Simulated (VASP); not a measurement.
# Cr (Cmce) in VASP: relaxation of cell and atoms with PBEsol

Aim: the relaxation of cell and atoms of Cr with PBEsol.

Everything below comes from runs of VASP 6.6.1. Logs are shortened: lines on timing, memory, paths and dates and some standing lists are left out, and cuts for length are marked.

## Step 1: The cell of the first run

The structure is orthorhombic, space group Cmce (No. 64). The conventional cell has a = 2.965 Å, b = 9.407 Å, c = 3.924 Å, α = 90.00°, β = 90.00°, γ = 90.00°. Within 2.6 Å of Cr (site symmetry m) lie 3 Cr at 1.94 to 1.97 Å.

## Step 2: Relaxation of cell and atoms, PBEsol

The input, INCAR:

```
PREC = Accurate
ENCUT = 600
EDIFF = 1E-7
ISMEAR = 0
SIGMA = 0.1
LREAL = F
LASPH = T
NELM = 60
ALGO = Normal
ISIF = 3
LWAVE = F
LCHARG = F
GGA = PS
IBRION = 2
NSW = 90
EDIFFG = -0.04
```

The input, KPOINTS:

```
regular mesh
0
Gamma
  6 6 4
```

The input, POSCAR:

```
Cr
1.0
    1.4827270336     -4.7035147593      0.0000000000
    1.4827270336      4.7035147593      0.0000000000
    0.0000000000      0.0000000000      3.9240751706
Cr
4
Direct
    0.0980000000      0.9020000000      0.9100000000
    0.5980000000      0.4020000000      0.5900000000
    0.9020000000      0.0980000000      0.0900000000
    0.4020000000      0.5980000000      0.4100000000
```

Potentials or basis: VASP PAW PBE potentials, release 64 (Cr_pv).

Command:

```console
$ cat potpaw_PBE.64/Cr_pv/POTCAR > POTCAR
$ mpirun -np 1 vasp_std > vasp.out
```

OUTCAR:

```text
PREC = Accurate
   ENCUT = 600
   EDIFF = 1E-7
   ISMEAR = 0
   LREAL = F
   LASPH = T
   NELM = 60
   ISIF = 3
   GGA = PS
   IBRION = 2
   NSW = 90
   EDIFFG = -0.04

 ion  position               nearest neighbor table
   1  0.098  0.902  0.910-   2 1.94   2 1.94   3 1.97   2 3.05   2 3.05   4 3.07   4 3.07   4 3.07
                             4 3.07
   2  0.598  0.402  0.590-   1 1.94   1 1.94   4 1.97   1 3.05   1 3.05   3 3.07   3 3.07   3 3.07
                             3 3.07
   3  0.902  0.098  0.090-   4 1.94   4 1.94   1 1.97   4 3.05   4 3.05   2 3.07   2 3.07   2 3.07
                             2 3.07
   4  0.402  0.598  0.410-   3 1.94   3 1.94   2 1.97   3 3.05   3 3.05   1 3.07   1 3.07   1 3.07
                             1 3.07

  LATTYP: Found a base centered orthorhombic cell.
 ALAT       =     2.9654540672
 B/A-ratio  =     3.1722054382
 C/A-ratio  =     1.3232628399

  Lattice vectors:

 A1 = (   1.4827270336,  -4.7035147593,   0.0000000000)
 A2 = (   1.4827270336,   4.7035147593,   0.0000000000)
 A3 = (   0.0000000000,   0.0000000000,   3.9240751706)

Analysis of symmetry for initial positions (statically):
=====================================================================
 Subroutine PRICEL returns:
 Original cell was already a primitive cell.

 Routine SETGRP: Setting up the symmetry group for a
 base centered orthorhombic supercell.

 Subroutine GETGRP returns: Found  8 space group operations
 (whereof  4 operations were pure point group operations)
 out of a pool of  8 trial point group operations.

The static configuration has the point symmetry C_2h.
 The point group associated with its full space group is D_2h.

Analysis of symmetry for dynamics (positions and initial velocities):
=====================================================================
 Subroutine PRICEL returns:
 Original cell was already a primitive cell.

 Routine SETGRP: Setting up the symmetry group for a
 base centered orthorhombic supercell.

 Subroutine GETGRP returns: Found  8 space group operations
 (whereof  4 operations were pure point group operations)
 out of a pool of  8 trial point group operations.

The dynamic configuration has the point symmetry C_2h.
 The point group associated with its full space group is D_2h.

 Subroutine INISYM returns: Found  8 space group operations
 (whereof  4 operations are pure point group operations),
 and found     1 'primitive' translations

----------------------------------------------------------------------------------------

                                     Primitive cell

  volume of cell :      54.7332

  direct lattice vectors                    reciprocal lattice vectors
[... 111 lines left out ...]
     AMIX_MAG =   1.60;   BMIX_MAG =  1.00
  volume/ion in A,a.u.               =      13.68        92.34
  Fermi-wavevector in a.u.,A,eV,Ry     =   1.567009  2.961218 33.409351  2.455518
  Thomas-Fermi vector in A             =   2.669253
   LORBIT       =      0    0 simple, 1 ext, 2 COOP (PROOUT), +10 PAW based schemes
   GGA     = PS    functional components
   LHFCALC =     F    Hartree Fock is set to
   AEXX    =    0.0000 exact exchange contribution
   IVDW    =     0    specifies the selected vdW correction
   LEPSILON=     F    determine dielectric tensor
   LRPA    =     F    only Hartree local field effects (RPA)
 conjugate gradient relaxation of ions
 non-spin polarized calculation
 Gauss-broadening in eV      SIGMA  =   0.10
  energy-cutoff  :      600.00
  volume of cell :       54.73
 maximum number of plane-waves:      1848
   NGX = 19   NGY = 19   NGZ = 15

--------------------------------------- Ionic step        1  -------------------------------------------

 number of electron      48.0000000 magnetization

 Free energy of the ion-electron system (eV)
  ---------------------------------------------------
  ext. energy  EPLUGINS =         0.00000000
  ---------------------------------------------------
  free energy    TOTEN  =       -32.55808667 eV

  energy without entropy =      -32.53209554  energy(sigma->0) =      -32.54509111

------------------------ aborting loop because EDIFF is reached ----------------------------------------

  FORCE on cell =-STRESS in cart. coord.  units (eV):
  Direction    XX          YY          ZZ          XY          YZ          ZX
  --------------------------------------------------------------------------------------
  -------------------------------------------------------------------------------------
  Total        9.9151633      8.8229422     11.6723129      0.0000000      0.0000000      0.0000000
  in kB      290.2414413    258.2694202    341.6775713      0.0000000      0.0000000      0.0000000
  external PRESSURE =     296.7294776 kB  Pullay stress =       0.0000000 kB
[... 95 lines left out ...]
  FREE ENERGIE OF THE ION-ELECTRON SYSTEM (eV)
  ---------------------------------------------------
  free  energy   TOTEN  =       -35.5732622095 eV

  energy  without entropy=      -35.5480210719  energy(sigma->0) =      -35.56064164

 E-fermi :   8.9452     XC(G=0): -12.9634

 val. band max:        8.9408265886   @ k =   0.3333   0.1667   0.0000
 cond. band min:       8.9476993037   @ k =   0.0000   0.0000   0.2500
 fundamental gap:      0.0068727150
 Fermi energy:         8.9452116514

 k-point     1 :       0.0000    0.0000    0.0000
  band No.  band energies     occupation
      1     -34.2971      2.00000
      2     -34.2234      2.00000
      3     -34.1675      2.00000
      4     -33.9740      2.00000
      5     -33.9045      2.00000
      6     -33.8644      2.00000
[... 733 lines left out ...]
     27       9.9151      0.00000
     28      10.0228      0.00000

 [... further k-points ...]

[... ionic steps 4 to 14 ...]

--------------------------------------- Ionic step       15  -------------------------------------------

 number of electron      48.0000006 magnetization

------------------------ aborting loop because EDIFF is reached ----------------------------------------
[... 71 lines left out ...]
--------------------------------------- Ionic step       17  -------------------------------------------

 number of electron      48.0000003 magnetization

 Free energy of the ion-electron system (eV)
  ---------------------------------------------------
  ext. energy  EPLUGINS =         0.00000000
  ---------------------------------------------------
  free energy    TOTEN  =       -38.99522921 eV

  energy without entropy =      -38.97781161  energy(sigma->0) =      -38.98652041

 E-fermi :  10.8162     XC(G=0): -13.7574

 val. band max:       10.7787280190   @ k =   0.0000   0.0000   0.0000
 cond. band min:      10.8585439276   @ k =   0.5000   0.1667   0.5000
 fundamental gap:      0.0798159087
 Fermi energy:        10.8161701175

 k-point     1 :       0.0000    0.0000    0.0000
  band No.  band energies     occupation
      1     -32.6607      2.00000
      2     -32.6208      2.00000
      3     -32.4226      2.00000
      4     -32.3038      2.00000
      5     -32.1155      2.00000
      6     -32.0367      2.00000
[... 766 lines left out ...]
  FREE ENERGIE OF THE ION-ELECTRON SYSTEM (eV)
  ---------------------------------------------------
  free  energy   TOTEN  =       -38.9952292131 eV

  energy  without entropy=      -38.9778116091  energy(sigma->0) =      -38.98652041

 reached required accuracy - stopping structural energy minimisation
```

OSZICAR:

```text
N       E                     dE             d eps       ncg     rms          rms(c)
DAV:   1     0.666753404545E+03    0.66675E+03   -0.30710E+04  2184   0.232E+03
[... 202 lines left out ...]
DAV:   1    -0.389971643987E+02   -0.21888E-02   -0.11341E-01  2296   0.441E+00    0.342E-01
DAV:   2    -0.389957985181E+02    0.13659E-02   -0.91999E-03  2292   0.124E+00    0.172E-01
DAV:   3    -0.389952370619E+02    0.56146E-03   -0.20705E-03  2900   0.317E-01    0.435E-02
DAV:   4    -0.389952306092E+02    0.64528E-05   -0.14745E-04  2676   0.147E-01    0.243E-02
DAV:   5    -0.389952290864E+02    0.15227E-05   -0.10602E-05  3116   0.287E-02    0.888E-03
DAV:   6    -0.389952292587E+02   -0.17231E-06   -0.91633E-07  2832   0.734E-03    0.264E-03
DAV:   7    -0.389952292131E+02    0.45652E-07   -0.65680E-08  1312   0.260E-03
  17 F= -.38995229E+02 E0= -.38986520E+02  d E =-.153744E-02
```

It took 15 min on 1 thread of AMD EPYC 7R13 (Zen 3), shared host; peak memory 0.22 GiB.

What came out:

| Item | Value |
| --- | --- |
| Free energy | -38.9952 eV |
| Relaxed volume | 11.58 Å³/atom |
| Relaxed cell | a = 4.554 Å, b = 4.554 Å, c = 3.892 Å, α = 90.00°, β = 90.00°, γ = 145.00° |
| Space group after relaxing (to 0.1 Å) | Fmmm (No. 69) |
| Energy gained by relaxing | 1609.3 meV/atom |
| Ionic steps | 17 |
| Pressure after relaxing | 0.1 GPa |
| Largest force after relaxing | 0.020 eV/Å |
| Band gap on the k mesh | zero (bands 24 and 25 overlap by 1.21 eV) |

Forces on the atoms (eV/Å):
```
Cr   0.000  0.020 -0.003
Cr   0.000  0.020  0.003
Cr   0.000 -0.020  0.003
Cr   0.000 -0.020 -0.003
```

Step by step:
| step | energy change (eV) | largest force (eV/Å) | pressure (GPa) | volume (Å³) |
| --- | --- | --- | --- | --- |
| 1 | 0.0000 | 7.1717 | 29.67 | 54.73 |
| 2 | -0.1988 | 0.6799 | -40.12 | 77.34 |
| 3 | -3.0152 | 1.4941 | -23.59 | 64.25 |
| 4 | -3.0454 | 1.8778 | -20.81 | 63.34 |
| 5 | -5.4596 | 1.3157 | -17.68 | 52.84 |
| 6 | -6.0366 | 0.5772 | 19.49 | 43.51 |
| 7 | -6.1909 | 0.8279 | -2.70 | 47.23 |
| 8 | -6.2236 | 0.7500 | 2.22 | 46.18 |
| 9 | -6.2237 | 0.6978 | 4.55 | 45.73 |
| 10 | -6.3535 | 0.6800 | 6.39 | 45.44 |
| 11 | -6.3845 | 0.3872 | 4.88 | 45.55 |
| 12 | -6.4013 | 0.1136 | -7.07 | 47.75 |
| 13 | -6.4238 | 0.1032 | -2.25 | 46.78 |
| 14 | -6.4354 | 0.0530 | 0.36 | 46.25 |
| 15 | -6.4356 | 0.0406 | 0.04 | 46.32 |
| 16 | -6.4369 | 0.0096 | 0.10 | 46.31 |
| 17 | -6.4371 | 0.0197 | 0.14 | 46.30 |

Final structure:
```xyz
4
Lattice="1.3695 -4.3434 0.0000 1.3695 4.3434 0.0000 0.0000 0.0000 3.8922" Properties=species:S:1:pos:R:3 pbc="T T T"
Cr    1.3695    3.2019    0.0002
Cr    1.3695   -1.1415    1.9459
Cr    1.3695   -3.2019    3.8920
Cr    1.3695    1.1415    1.9464
```

Caveat: the k points lie up to 0.40 Å⁻¹ apart in the final cell, too coarse for converged energies and pressures of a metal; the volume moved by over 15 % at a fixed basis, so the end points are rough; the PAW data sets were made with another functional, which shifts forces and pressure a little; the run has no spin polarisation. Spin polarisation is off, so any magnetic state and its effect on volume and gap are missing.
